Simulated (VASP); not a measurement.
# Be (P6_3/mmc) in VASP: relaxation of cell and atoms with PBEsol

Aim: the relaxation of cell and atoms of Be with PBEsol.

Everything below comes from runs of VASP 6.6.1. Logs are shortened: lines on timing, memory, paths and dates and some standing lists are left out, and cuts for length are marked.

### Step 1. The cell of the first run

Symmetry: P6_3/mmc, No. 194, hexagonal system. The conventional cell has a = 2.251 Å, b = 2.251 Å, c = 7.139 Å, α = 90.00°, β = 90.00°, γ = 120.00°. Be (site symmetry -3m) has 12 Be at 2.21 to 2.25 Å within 2.9 Å. Within 2.9 Å of Be (site symmetry -6m2) lie 12 Be at 2.21 to 2.25 Å.

### Step 2. Relaxation of cell and atoms, PBEsol

Contents of INCAR:

```
SYSTEM = Be
PREC = Accurate ; ENCUT = 600
EDIFF = 1E-6 ; ISMEAR = 0
SIGMA = 0.1 ; LREAL = .FALSE.
LASPH = .TRUE. ; NELM = 60
ALGO = Fast ; ISIF = 3
LWAVE = .FALSE. ; LCHARG = .FALSE.
GGA = PS ; IBRION = 2
NSW = 100 ; EDIFFG = -0.01
```

Contents of KPOINTS:

```
regular mesh
0
G
  24 24 8
  0 0 0
```

Contents of POSCAR:

```
Be
1.0
    2.2506857625      0.0000000000      0.0000000000
   -1.1253428813      1.9491510463      0.0000000000
    0.0000000000      0.0000000000      7.1386271053
Be
4
Direct
    0.0000000000      0.0000000000      0.0000000000
    0.0000000000      0.0000000000      0.5000000000
    0.3333333333      0.6666666667      0.7500000000
    0.6666666667      0.3333333333      0.2500000000
```

Potentials or basis: VASP PAW PBE potentials, release 64 (Be).

The run is started by

```bash
> cat potpaw_PBE.64/Be/POTCAR > POTCAR
> mpirun -np 1 vasp_std > vasp.out
```

OUTCAR:

```text
SYSTEM = Be
   PREC = Accurate
   ENCUT = 600
   EDIFF = 1E-6
   ISMEAR = 0
   LREAL = .FALSE.
   LASPH = .TRUE.
   NELM = 60
   ISIF = 3
   GGA = PS
   IBRION = 2
   NSW = 100
   EDIFFG = -0.01

 ion  position               nearest neighbor table
   1  0.000  0.000  0.000-   3 2.21   4 2.21   4 2.21   3 2.21   4 2.21   3 2.21
   2  0.000  0.000  0.500-   3 2.21   4 2.21   4 2.21   3 2.21   4 2.21   3 2.21
   3  0.333  0.667  0.750-   1 2.21   2 2.21   1 2.21   2 2.21   1 2.21   2 2.21
   4  0.667  0.333  0.250-   1 2.21   2 2.21   1 2.21   2 2.21   1 2.21   2 2.21

  LATTYP: Found a hexagonal cell.
 ALAT       =     2.2506857625
 C/A-ratio  =     3.1717564594

  Lattice vectors:

 A1 = (   2.2506857625,   0.0000000000,   0.0000000000)
 A2 = (  -1.1253428813,   1.9491510463,   0.0000000000)
 A3 = (   0.0000000000,   0.0000000000,   7.1386271053)

Analysis of symmetry for initial positions (statically):
=====================================================================
 Subroutine PRICEL returns:
 Original cell was already a primitive cell.

 Routine SETGRP: Setting up the symmetry group for a
 hexagonal supercell.

 Subroutine GETGRP returns: Found 24 space group operations
 (whereof 12 operations were pure point group operations)
 out of a pool of 24 trial point group operations.

The static configuration has the point symmetry D_3d.
 The point group associated with its full space group is D_6h.

Analysis of symmetry for dynamics (positions and initial velocities):
=====================================================================
 Subroutine PRICEL returns:
 Original cell was already a primitive cell.

 Routine SETGRP: Setting up the symmetry group for a
 hexagonal supercell.

 Subroutine GETGRP returns: Found 24 space group operations
 (whereof 12 operations were pure point group operations)
 out of a pool of 24 trial point group operations.

The dynamic configuration has the point symmetry D_3d.
 The point group associated with its full space group is D_6h.

 Subroutine INISYM returns: Found 24 space group operations
 (whereof 12 operations are pure point group operations),
 and found     1 'primitive' translations

----------------------------------------------------------------------------------------

                                     Primitive cell

  volume of cell :      31.3166

  direct lattice vectors                    reciprocal lattice vectors
     2.250685762  0.000000000  0.000000000     0.444309026  0.256521936  0.000000000
    -1.125342881  1.949151046  0.000000000     0.000000000  0.513043872  0.000000000
     0.000000000  0.000000000  7.138627105     0.000000000  0.000000000  0.140082958

  length of vectors
     2.250685762  2.250685763  7.138627105     0.513043872  0.513043872  0.140082958

  position of ions in fractional coordinates (direct lattice)
     0.000000000  0.000000000  0.000000000
     0.000000000  0.000000000  0.500000000
     0.333333333  0.666666667  0.750000000
     0.666666667  0.333333333  0.250000000

  ion indices of the primitive-cell ions
   primitive index   ion index
                 1           1
                 2           2
                 3           3
                 4           4

----------------------------------------------------------------------------------------

 KPOINTS: regular mesh

Automatic generation of k-mesh.
 Grid dimensions read from file:
 generate k-points for:   24   24    8

 Generating k-lattice:

[... 66 lines left out ...]
   NFREE  =      1    steps in history (QN), initial steepest desc. (CG)
   ISIF   =      3    stress and relaxation
   ISYM   =      2    0-nonsym 1-usesym 2-fastsym
   POTIM  = 0.5000    time-step for ionic-motion
   TEBEG  =    0.0;   TEEND  =   0.0 temperature during run
   PSTRESS=    0.0 pullay stress
   NELECT =       8.0000    total number of electrons
   NUPDOWN=      -1.0000    fix difference up-down
   EMIN   =  10.00;   EMAX   =-10.00  energy-range for DOS
   EFERMI =   0.00;   METHOD = LEGACY
   ISMEAR =     0;   SIGMA  =   0.10  broadening in eV -4-tet -1-fermi 0-gaus
   EFERMI_NEDOS =   21; number of points for ismear=-14 and -15
   IALGO  =     68    algorithm
   IMIX   =      4    mixing-type and parameters
     AMIX     =   0.40;   BMIX     =  1.00
     AMIX_MAG =   1.60;   BMIX_MAG =  1.00
  volume/ion in A,a.u.               =       7.83        52.83
  Fermi-wavevector in a.u.,A,eV,Ry     =   1.038755  1.962962 14.680850  1.079012
  Thomas-Fermi vector in A             =   2.173254
   LORBIT       =      0    0 simple, 1 ext, 2 COOP (PROOUT), +10 PAW based schemes
   GGA     = PS    functional components
   LHFCALC =     F    Hartree Fock is set to
   AEXX    =    0.0000 exact exchange contribution
   IVDW    =     0    specifies the selected vdW correction
   LEPSILON=     F    determine dielectric tensor
   LRPA    =     F    only Hartree local field effects (RPA)
 conjugate gradient relaxation of ions
 non-spin polarized calculation
 RMM-DIIS sequential band-by-band and
 Gauss-broadening in eV      SIGMA  =   0.10
  energy-cutoff  :      600.00
  volume of cell :       31.32
 maximum number of plane-waves:      1076
 NGX is ok and might be reduce to    18

--------------------------------------- Ionic step        1  -------------------------------------------

 number of electron       8.0000000 magnetization

 Free energy of the ion-electron system (eV)
  ---------------------------------------------------
  ext. energy  EPLUGINS =         0.00000000
  ---------------------------------------------------
  free energy    TOTEN  =       -15.86728854 eV

  energy without entropy =      -15.86568957  energy(sigma->0) =      -15.86648905

------------------------ aborting loop because EDIFF is reached ----------------------------------------

  FORCE on cell =-STRESS in cart. coord.  units (eV):
  Direction    XX          YY          ZZ          XY          YZ          ZX
  --------------------------------------------------------------------------------------
  -------------------------------------------------------------------------------------
  Total       -0.0402539     -0.0402539      0.3181078      0.0000000      0.0000000      0.0000000
  in kB       -2.0594146     -2.0594146     16.2745839      0.0000000      0.0000000      0.0000000
  external PRESSURE =       4.0519182 kB  Pullay stress =       0.0000000 kB

 VOLUME and BASIS-vectors are now :
 -----------------------------------------------------------------------------
  energy-cutoff  :      600.00
  volume of cell :       31.32
      direct lattice vectors                 reciprocal lattice vectors
     2.250685762  0.000000000  0.000000000     0.444309026  0.256521936  0.000000000
    -1.125342881  1.949151046  0.000000000     0.000000000  0.513043872  0.000000000
     0.000000000  0.000000000  7.138627105     0.000000000  0.000000000  0.140082958

 POSITION                                       TOTAL-FORCE (eV/Angst)
 -----------------------------------------------------------------------------------
      0.00000      0.00000      0.00000        -0.000000      0.000000      0.000000
      0.00000      0.00000      3.56931        -0.000000      0.000000      0.000000
     -0.00000      1.29943      5.35397        -0.000000      0.000000     -0.000000
      1.12534      0.64972      1.78466         0.000000      0.000000      0.000000
 -----------------------------------------------------------------------------------
    total drift:                               -0.000000      0.000000     -0.000000

  FREE ENERGIE OF THE ION-ELECTRON SYSTEM (eV)
  ---------------------------------------------------
  free  energy   TOTEN  =       -15.8672885385 eV

  energy  without entropy=      -15.8656895705  energy(sigma->0) =      -15.86648905

--------------------------------------- Ionic step        2  -------------------------------------------

 number of electron       8.0000000 magnetization

 Free energy of the ion-electron system (eV)
  ---------------------------------------------------
  ext. energy  EPLUGINS =         0.00000000
  ---------------------------------------------------
  free energy    TOTEN  =       -15.86796002 eV

  energy without entropy =      -15.86630824  energy(sigma->0) =      -15.86713413

 E-fermi :   7.1751     XC(G=0): -10.6324

 val. band max:        7.1737694501   @ k =   0.2917   0.2083   0.1250
 cond. band min:       7.1976447207   @ k =   0.3333   0.0417   0.0000
 fundamental gap:      0.0238752706
 Fermi energy:         7.1750937366

 k-point     1 :       0.0000    0.0000    0.0000
  band No.  band energies     occupation
      1      -4.3108      2.00000
      2      -2.1952      2.00000
      3      -2.1647      2.00000
      4       2.4759      2.00000
      5       8.0282      0.00000
      6      17.4974      0.00000
      7      17.5002      0.00000
      8      23.4886      0.00000
[... 243 lines left out ...]
 k-point    24 :       0.4583    0.0417    0.0000
  band No.  band energies     occupation
      1       1.9849      2.00000
      2       3.1657      2.00000
      3       3.4055      2.00000
      4       4.5335      2.00000
      5       8.4608      0.00000
      6       8.5220      0.00000
      7      11.1605      0.00000
      8      13.4559      0.00000

 [... further k-points ...]
[... 5 lines left out ...]
  --------------------------------------------------------------------------------------
  -------------------------------------------------------------------------------------
  Total       -0.0096548     -0.0096548      0.0227702      0.0000000      0.0000000      0.0000000
  in kB       -0.4925369     -0.4925369      1.1616117      0.0000000      0.0000000      0.0000000
  external PRESSURE =       0.0588460 kB  Pullay stress =       0.0000000 kB

 VOLUME and BASIS-vectors are now :
 -----------------------------------------------------------------------------
  energy-cutoff  :      600.00
  volume of cell :       31.41
      direct lattice vectors                 reciprocal lattice vectors
     2.249593079  0.000000000  0.000000000     0.444524838  0.256646535  0.000000000
    -1.124796540  1.948204755 -0.000000000    -0.000000000  0.513293070 -0.000000000
    -0.000000000  0.000000000  7.166015102    -0.000000000 -0.000000000  0.139547571

 POSITION                                       TOTAL-FORCE (eV/Angst)
 -----------------------------------------------------------------------------------
      2.24959      0.00000      0.00000         0.000000      0.000000      0.000000
      2.24959      0.00000      3.58301        -0.000000      0.000000      0.000000
     -0.00000      1.29880      5.37451        -0.000000     -0.000000      0.000000
      1.12480      0.64940      1.79150         0.000000      0.000000     -0.000000
 -----------------------------------------------------------------------------------
    total drift:                               -0.000000      0.000000     -0.000000

  FREE ENERGIE OF THE ION-ELECTRON SYSTEM (eV)
  ---------------------------------------------------
  free  energy   TOTEN  =       -15.8679600246 eV

  energy  without entropy=      -15.8663082425  energy(sigma->0) =      -15.86713413

 reached required accuracy - stopping structural energy minimisation
```

It took 2.5 min on 1 thread of Intel Xeon 8259CL, shared host; peak memory 0.21 GiB.

Results:

| Quantity | Value |
| --- | --- |
| Free energy | -15.8680 eV |
| Relaxed volume | 7.85 Å³/atom |
| Relaxed cell | a = 2.250 Å, b = 2.250 Å, c = 7.166 Å, α = 90.00°, β = 90.00°, γ = 120.00° |
| Space group after relaxing (to 0.1 Å) | P6_3/mmc (No. 194) |
| Energy gained by relaxing | 0.2 meV/atom |
| Ionic steps | 2 |
| Pressure after relaxing | 0.0 GPa |
| Band gap on the k mesh | zero (bands 4 and 5 overlap by 1.60 eV) |

The path:
```csv
step,energy change (eV),largest force (eV/Å),pressure (GPa),volume (Å³)
1,0.0000,0.0000,0.41,31.32
2,-0.0007,0.0000,0.01,31.41
```

Final structure:
```
CELL_PARAMETERS angstrom
2.24959 0.00000 0.00000
-1.12480 1.94820 0.00000
0.00000 0.00000 7.16602
ATOMIC_POSITIONS crystal
Be 0.00000 0.00000 0.00000
Be 0.00000 0.00000 0.50000
Be 0.33333 0.66667 0.75000
Be 0.66667 0.33333 0.25000
```

Levels at points of the mesh, in eV from the Fermi level:
| k point | band 1 | band 2 | band 3 | band 4 | band 5 | band 6 | band 7 | band 8 |
| --- | --- | --- | --- | --- | --- | --- | --- | --- |
| (0.00, 0.00, 0.00) | -11.49 | -9.37 | -9.34 | -4.70 | 0.85 | 10.32 | 10.33 | 16.31 |
| (0.50, 0.00, 0.00) | -5.06 | -4.08 | -3.75 | -2.77 | 1.21 | 1.24 | 4.17 | 5.95 |
| (0.00, 0.00, 0.50) | -10.95 | -10.95 | -6.81 | -6.81 | 4.20 | 4.20 | 16.69 | 16.69 |
| (0.50, 0.00, 0.50) | -4.73 | -4.73 | -3.13 | -3.13 | 1.70 | 1.70 | 3.67 | 3.67 |

Caveat: the PAW data sets were made with another functional, which shifts forces and pressure a little.

The gap in the log of VASP goes by the Fermi energy; the results here count the filled bands.